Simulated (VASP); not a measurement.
# Ho4S in VASP: further runs, part 2 of 2

VASP 6.6.1.

### 3 Single point, PBE

This run uses another cell than the first one, of 28.30 Å³/atom.

INCAR reads:

```
SYSTEM = Ho4S
ALGO = Normal
EDIFF = 1E-6
ENCUT = 500
GGA = PE
GGA_COMPAT = .False.
ISIF = 2
ISMEAR = 0
LASPH = .True.
LCHARG = .False.
LMAXMIX = 6
LREAL = .False.
LWAVE = .False.
NBANDS = 29
NELM = 200
PREC = Accurate
SIGMA = 0.2
```

KPOINTS reads:

```
k-points
0
Gamma
  3 3 4
  0 0 0
```

POSCAR reads:

```
Ho4S
1.0
    6.5303280983      0.0000000000      0.0000000000
    0.0000000000      6.5303280983      0.0000000000
    0.0000000000      0.0000000000      3.3177327425
Ho S
4 1
Direct
    0.7508082985      0.7508082985      0.5000000000
    0.2491917015      0.2491917015      0.5000000000
    0.7508082985      0.2491917015      0.5000000000
    0.2491917015      0.7508082985      0.5000000000
    0.0000000000      0.0000000000      0.0000000000
```

Potentials or basis: VASP PAW PBE potentials, release 64 (Ho_3, S), 4f in core.

The run is started by

```bash
cat potpaw_PBE.64/Ho_3/POTCAR potpaw_PBE.64/S/POTCAR > POTCAR
mpirun -np 1 vasp_std > vasp.out
```

OUTCAR:

```text
SYSTEM = Ho4S
   EDIFF = 1E-6
   ENCUT = 500
   GGA = PE
   ISIF = 2
   ISMEAR = 0
   LASPH = .True.
   LREAL = .False.
   NELM = 200
   PREC = Accurate

 ion  position               nearest neighbor table
   1  0.751  0.751  0.500-   5 2.84   5 2.84   3 3.25   4 3.25   3 3.28   4 3.28
   2  0.249  0.249  0.500-   5 2.84   5 2.84   3 3.25   4 3.25   3 3.28   4 3.28
   3  0.751  0.249  0.500-   5 2.84   5 2.84   1 3.25   2 3.25   1 3.28   2 3.28
   4  0.249  0.751  0.500-   5 2.84   5 2.84   1 3.25   2 3.25   1 3.28   2 3.28
   5  0.000  0.000  0.000-   1 2.84   2 2.84   3 2.84   4 2.84   1 2.84   2 2.84   3 2.84   4 2.84

  LATTYP: Found a simple tetragonal cell.
 ALAT       =     6.5303280983
 C/A-ratio  =     0.5080499314

  Lattice vectors:

 A1 = (   6.5303280983,   0.0000000000,   0.0000000000)
 A2 = (   0.0000000000,   6.5303280983,   0.0000000000)
 A3 = (   0.0000000000,   0.0000000000,   3.3177327425)

Analysis of symmetry for initial positions (statically):
=====================================================================
 Subroutine PRICEL returns:
 Original cell was already a primitive cell.

 Routine SETGRP: Setting up the symmetry group for a
 simple tetragonal supercell.

 Subroutine GETGRP returns: Found 16 space group operations
 (whereof 16 operations were pure point group operations)
 out of a pool of 16 trial point group operations.

The static configuration has the point symmetry D_4h.

Analysis of symmetry for dynamics (positions and initial velocities):
=====================================================================
 Subroutine PRICEL returns:
 Original cell was already a primitive cell.

 Routine SETGRP: Setting up the symmetry group for a
 simple tetragonal supercell.

 Subroutine GETGRP returns: Found 16 space group operations
[... 109 lines left out ...]
   EFERMI_NEDOS =   21; number of points for ismear=-14 and -15
   IALGO  =     38    algorithm
   IMIX   =      4    mixing-type and parameters
     AMIX     =   0.40;   BMIX     =  1.00
     AMIX_MAG =   1.60;   BMIX_MAG =  1.00
  volume/ion in A,a.u.               =      28.30       190.96
  Fermi-wavevector in a.u.,A,eV,Ry     =   1.092079  2.063730 16.226811  1.192637
  Thomas-Fermi vector in A             =   2.228337
   LORBIT       =      0    0 simple, 1 ext, 2 COOP (PROOUT), +10 PAW based schemes
   GGA     = PE    functional components
   LHFCALC =     F    Hartree Fock is set to
   AEXX    =    0.0000 exact exchange contribution
   IVDW    =     0    specifies the selected vdW correction
   LEPSILON=     F    determine dielectric tensor
   LRPA    =     F    only Hartree local field effects (RPA)
 non-spin polarized calculation
 Gauss-broadening in eV      SIGMA  =   0.20
  energy-cutoff  :      500.00
  volume of cell :      141.49
 maximum number of plane-waves:      3624
 NGX is ok and might be reduce to    48
   NGX = 23   NGY = 23   NGZ = 13

 number of electron      42.0000003 magnetization

 Free energy of the ion-electron system (eV)
  ---------------------------------------------------
  ext. energy  EPLUGINS =         0.00000000
  ---------------------------------------------------
  free energy    TOTEN  =       -23.24733587 eV

  energy without entropy =      -23.10246797  energy(sigma->0) =      -23.17490192

 E-fermi :   3.6656     XC(G=0):  -9.8562

 val. band max:        3.6609263486   @ k =   0.3333   0.0000   0.2500
 cond. band min:       3.6765246273   @ k =   0.0000   0.0000   0.5000
 fundamental gap:      0.0155982787
 Fermi energy:         3.6655817708

 k-point     1 :       0.0000    0.0000    0.0000
  band No.  band energies     occupation
      1     -21.1554      2.00000
      2     -20.9747      2.00000
      3     -20.9464      2.00000
      4     -20.9464      2.00000
      5     -20.4576      2.00000
      6     -20.3894      2.00000
[... 277 lines left out ...]
     28       5.9158      0.00000
     29       6.7155      0.00000

------------------------ aborting loop because EDIFF is reached ----------------------------------------

  FORCE on cell =-STRESS in cart. coord.  units (eV):
  Direction    XX          YY          ZZ          XY          YZ          ZX
  --------------------------------------------------------------------------------------
  -------------------------------------------------------------------------------------
  Total        0.2989593      0.2989593      0.2699255      0.0000000     -0.0000000      0.0000000
  in kB        3.3854104      3.3854104      3.0566316      0.0000000     -0.0000000      0.0000000
  external PRESSURE =       3.2758175 kB  Pullay stress =       0.0000000 kB

 VOLUME and BASIS-vectors are now :
 -----------------------------------------------------------------------------
  energy-cutoff  :      500.00
  volume of cell :      141.49
      direct lattice vectors                 reciprocal lattice vectors
     6.530328098  0.000000000  0.000000000     0.153131663  0.000000000  0.000000000
     0.000000000  6.530328098  0.000000000     0.000000000  0.153131663  0.000000000
     0.000000000  0.000000000  3.317732743     0.000000000  0.000000000  0.301410655

 POSITION                                       TOTAL-FORCE (eV/Angst)
 -----------------------------------------------------------------------------------
      4.90302      4.90302      1.65887        -0.032221     -0.032221      0.000000
      1.62730      1.62730      1.65887         0.032221      0.032221      0.000000
      4.90302      1.62730      1.65887        -0.032221      0.032221     -0.000000
      1.62730      4.90302      1.65887         0.032221     -0.032221      0.000000
      0.00000      0.00000      0.00000        -0.000000      0.000000      0.000000
 -----------------------------------------------------------------------------------
    total drift:                               -0.000000      0.000000     -0.000000

  FREE ENERGIE OF THE ION-ELECTRON SYSTEM (eV)
  ---------------------------------------------------
  free  energy   TOTEN  =       -23.2473358706 eV

  energy  without entropy=      -23.1024679729  energy(sigma->0) =      -23.17490192
```

Run time: 39 s. Hardware: 1 thread of Intel Xeon Platinum 8175M at 2.50GHz (Skylake/Cascade Lake), shared host; peak memory 0.23 GiB.

Results:

```yaml
Free_energy: -23.2473 eV
Pressure: 0.3 GPa
Largest_force: 0.046 eV/Å
Band_gap_on_the_k_mesh: zero (bands 21 and 22 overlap by 0.94 eV)
```

Forces on the atoms (eV/Å):
```
Ho  -0.032 -0.032  0.000
Ho   0.032  0.032  0.000
Ho  -0.032  0.032  0.000
Ho   0.032 -0.032  0.000
S    0.000  0.000  0.000
```

Caveat: the k points lie up to 0.47 Å⁻¹ apart, too coarse for converged energies and pressures of a metal; spin-orbit coupling is left out, which moves the levels of the heavy elements; the 4f electrons are frozen in the core, so they carry no moment and show no levels; the run has no spin polarisation. With open d or f shells a metallic result of PBE can be an artefact of self-interaction; +U or a hybrid may open a gap.

### 4 Single point, PBE

This run uses another cell than the first one, of 28.28 Å³/atom.

INCAR reads:

```
ALGO = Normal ; EDIFF = 1E-6
ENCUT = 500 ; GGA = PE
GGA_COMPAT = F ; ISIF = 2
ISMEAR = 0 ; LASPH = T
LCHARG = F ; LMAXMIX = 6
LREAL = F ; LWAVE = F
NBANDS = 29 ; NELM = 200
PREC = Accurate ; SIGMA = 0.2
```

KPOINTS reads:

```
k-points
0
Gamma
  3 3 4
```

POSCAR reads:

```
Ho4S
1.0
    6.5242504338      0.0000000000      0.0000000000
    0.0000000000      6.5242504338      0.0000000000
    0.0000000000      0.0000000000      3.3213786577
Ho S
4 1
Direct
    0.7489704147      0.7489704147      0.4898152879
    0.2510295853      0.2510295853      0.4898152879
    0.2510295853      0.7489704147      0.4898152879
    0.7489704147      0.2510295853      0.4898152879
    0.5000000000      0.5000000000     -0.0103237016
```

Potentials or basis: VASP PAW PBE potentials, release 64 (Ho_3, S), 4f in core.

The run is started by

```bash
cat potpaw_PBE.64/Ho_3/POTCAR potpaw_PBE.64/S/POTCAR > POTCAR
mpirun -np 1 vasp_std > vasp.out
```

OUTCAR:

```text
EDIFF = 1E-6
   ENCUT = 500
   GGA = PE
   ISIF = 2
   ISMEAR = 0
   LASPH = T
   LREAL = F
   NELM = 200
   PREC = Accurate

 ion  position               nearest neighbor table
   1  0.749  0.749  0.490-   5 2.83   5 2.83   3 3.25   4 3.25   3 3.28   4 3.28
   2  0.251  0.251  0.490-   5 2.83   5 2.83   3 3.25   4 3.25   3 3.28   4 3.28
   3  0.251  0.749  0.490-   5 2.83   5 2.83   1 3.25   2 3.25   2 3.28   1 3.28
   4  0.749  0.251  0.490-   5 2.83   5 2.83   1 3.25   2 3.25   2 3.28   1 3.28
   5  0.500  0.500  0.990-   1 2.83   2 2.83   3 2.83   4 2.83   1 2.83   2 2.83   3 2.83   4 2.83

  LATTYP: Found a simple tetragonal cell.
 ALAT       =     6.5242504338
 C/A-ratio  =     0.5090820304

  Lattice vectors:

 A1 = (   6.5242504338,   0.0000000000,   0.0000000000)
 A2 = (   0.0000000000,   6.5242504338,   0.0000000000)
 A3 = (   0.0000000000,   0.0000000000,   3.3213786577)

Analysis of symmetry for initial positions (statically):
=====================================================================
 Subroutine PRICEL returns:
 Original cell was already a primitive cell.

 Routine SETGRP: Setting up the symmetry group for a
 simple tetragonal supercell.

 Subroutine GETGRP returns: Found  8 space group operations
 (whereof  8 operations were pure point group operations)
 out of a pool of 16 trial point group operations.

The static configuration has the point symmetry C_4v.

Analysis of symmetry for dynamics (positions and initial velocities):
=====================================================================
 Subroutine PRICEL returns:
 Original cell was already a primitive cell.

 Routine SETGRP: Setting up the symmetry group for a
 simple tetragonal supercell.

 Subroutine GETGRP returns: Found  8 space group operations
[... 110 lines left out ...]
   IALGO  =     38    algorithm
   IMIX   =      4    mixing-type and parameters
     AMIX     =   0.40;   BMIX     =  1.00
     AMIX_MAG =   1.60;   BMIX_MAG =  1.00
  volume/ion in A,a.u.               =      28.28       190.81
  Fermi-wavevector in a.u.,A,eV,Ry     =   1.092357  2.064256 16.235077  1.193244
  Thomas-Fermi vector in A             =   2.228621
   LORBIT       =      0    0 simple, 1 ext, 2 COOP (PROOUT), +10 PAW based schemes
   GGA     = PE    functional components
   LHFCALC =     F    Hartree Fock is set to
   AEXX    =    0.0000 exact exchange contribution
   IVDW    =     0    specifies the selected vdW correction
   LEPSILON=     F    determine dielectric tensor
   LRPA    =     F    only Hartree local field effects (RPA)
 non-spin polarized calculation
 Gauss-broadening in eV      SIGMA  =   0.20
  energy-cutoff  :      500.00
  volume of cell :      141.38
 maximum number of plane-waves:      3624
 NGX is ok and might be reduce to    48
   NGX = 23   NGY = 23   NGZ = 13

 number of electron      42.0000003 magnetization

 Free energy of the ion-electron system (eV)
  ---------------------------------------------------
  ext. energy  EPLUGINS =         0.00000000
  ---------------------------------------------------
  free energy    TOTEN  =       -23.24646559 eV

  energy without entropy =      -23.10126384  energy(sigma->0) =      -23.17386471

 E-fermi :   3.6711     XC(G=0):  -9.8587

 val. band max:        3.6681115648   @ k =   0.3333   0.0000   0.2500
 cond. band min:       3.6734644237   @ k =   0.0000   0.0000   0.5000
 fundamental gap:      0.0053528589
 Fermi energy:         3.6710540591

 k-point     1 :       0.0000    0.0000    0.0000
  band No.  band energies     occupation
      1     -21.1533      2.00000
      2     -20.9699      2.00000
      3     -20.9418      2.00000
      4     -20.9418      2.00000
      5     -20.4550      2.00000
      6     -20.3859      2.00000
[... 277 lines left out ...]
     28       5.9358      0.00000
     29       6.5842      0.00000

------------------------ aborting loop because EDIFF is reached ----------------------------------------

  FORCE on cell =-STRESS in cart. coord.  units (eV):
  Direction    XX          YY          ZZ          XY          YZ          ZX
  --------------------------------------------------------------------------------------
  -------------------------------------------------------------------------------------
  Total        0.3946599      0.3946599      0.2359524      0.0000000      0.0000000      0.0000000
  in kB        4.4725375      4.4725375      2.6739625      0.0000000      0.0000000      0.0000000
  external PRESSURE =       3.8730125 kB  Pullay stress =       0.0000000 kB

 VOLUME and BASIS-vectors are now :
 -----------------------------------------------------------------------------
  energy-cutoff  :      500.00
  volume of cell :      141.38
      direct lattice vectors                 reciprocal lattice vectors
     6.524250434  0.000000000  0.000000000     0.153274313  0.000000000  0.000000000
     0.000000000  6.524250434  0.000000000     0.000000000  0.153274313  0.000000000
     0.000000000  0.000000000  3.321378658     0.000000000  0.000000000  0.301079793

 POSITION                                       TOTAL-FORCE (eV/Angst)
 -----------------------------------------------------------------------------------
      4.88647      4.88647      1.62686         0.051278      0.051278     -0.000713
      1.63778      1.63778      1.62686        -0.051278     -0.051278     -0.000713
      1.63778      4.88647      1.62686        -0.051278      0.051278     -0.000713
      4.88647      1.63778      1.62686         0.051278     -0.051278     -0.000713
      3.26213      3.26213      3.28709        -0.000000      0.000000      0.002854
 -----------------------------------------------------------------------------------
    total drift:                                0.000000     -0.000000      0.000059

  FREE ENERGIE OF THE ION-ELECTRON SYSTEM (eV)
  ---------------------------------------------------
  free  energy   TOTEN  =       -23.2464655872 eV

  energy  without entropy=      -23.1012638419  energy(sigma->0) =      -23.17386471
```

OSZICAR:

```text
N       E                     dE             d eps       ncg     rms          rms(c)
DAV:   1     0.362455749493E+03    0.36246E+03   -0.16922E+04   602   0.131E+03
DAV:   2     0.181376438513E+02   -0.34432E+03   -0.33737E+03   783   0.689E+02
DAV:   3    -0.192983046089E+02   -0.37436E+02   -0.35407E+02   839   0.165E+02
DAV:   4    -0.231258921510E+02   -0.38276E+01   -0.36538E+01   900   0.464E+01
DAV:   5    -0.233374676926E+02   -0.21158E+00   -0.20566E+00   900   0.132E+01    0.327E+01
DAV:   6    -0.232131344099E+02    0.12433E+00   -0.56273E-01   964   0.519E+00    0.198E+01
DAV:   7    -0.232576035400E+02   -0.44469E-01   -0.31570E-01   964   0.409E+00    0.106E+00
DAV:   8    -0.232463546825E+02    0.11249E-01   -0.80193E-02   916   0.141E+00    0.423E-01
DAV:   9    -0.232464641000E+02   -0.10942E-03   -0.61376E-03   860   0.563E-01    0.212E-01
DAV:  10    -0.232464722489E+02   -0.81489E-05   -0.76193E-04   908   0.176E-01    0.708E-02
DAV:  11    -0.232464678611E+02    0.43879E-05   -0.56429E-05   940   0.666E-02    0.206E-02
DAV:  12    -0.232464659270E+02    0.19341E-05   -0.73205E-06   780   0.204E-02    0.349E-03
DAV:  13    -0.232464655872E+02    0.33979E-06   -0.62365E-07   444   0.944E-03
   1 F= -.23246466E+02 E0= -.23173865E+02  d E =-.145202E+00
```

Run time: 33 s. Hardware: 1 thread of Intel Xeon Platinum 8175M at 2.50GHz (Skylake/Cascade Lake), shared host; peak memory 0.23 GiB.

What came out:

- Free energy: -23.2465 eV
- Pressure: 0.4 GPa
- Largest force: 0.073 eV/Å
- Band gap on the k mesh: zero (bands 21 and 22 overlap by 0.94 eV)

Forces on the atoms (eV/Å):
```
Ho   0.051  0.051 -0.001
Ho  -0.051 -0.051 -0.001
Ho  -0.051  0.051 -0.001
Ho   0.051 -0.051 -0.001
S    0.000  0.000  0.003
```

Caveat: the k points lie up to 0.47 Å⁻¹ apart, too coarse for converged energies and pressures of a metal; spin-orbit coupling is left out, which moves the levels of the heavy elements; the 4f electrons are frozen in the core, so they carry no moment and show no levels; the run has no spin polarisation. Spin polarisation is off, so any magnetic state and its effect on volume and gap are missing.

### 5 Overview

```tsv
cell	k mesh	gap on the mesh (eV)	pressure (GPa)	largest force (eV/Å)
a = 6.526, b = 6.526, c = 3.270 Å, 5 atoms, atomic positions A	3 × 3 × 3	none	0.5	0.03
a = 6.530, b = 6.530, c = 3.318 Å, 5 atoms, atomic positions B	3 × 3 × 4	none	0.3	0.05
a = 6.524, b = 6.524, c = 3.321 Å, 5 atoms, atomic positions C	3 × 3 × 4	none	0.4	0.07
```

Alike in all rows: task single point; level PBE; potentials or basis VASP PAW PBE potentials, release 64 (Ho_3, S), 4f in core; no spin polarisation; cutoff (eV) 500; smearing gaussian 0.2 eV.

Caveats: all runs use coarse meshes; spin-orbit coupling is left out, which moves the levels of the heavy elements; the 4f electrons are frozen in the core, so they carry no moment and show no levels; the run has no spin polarisation.

Absolute energies hang on the potentials; compare differences alone.

The gap in the log of VASP goes by the Fermi energy; the results here count the filled bands.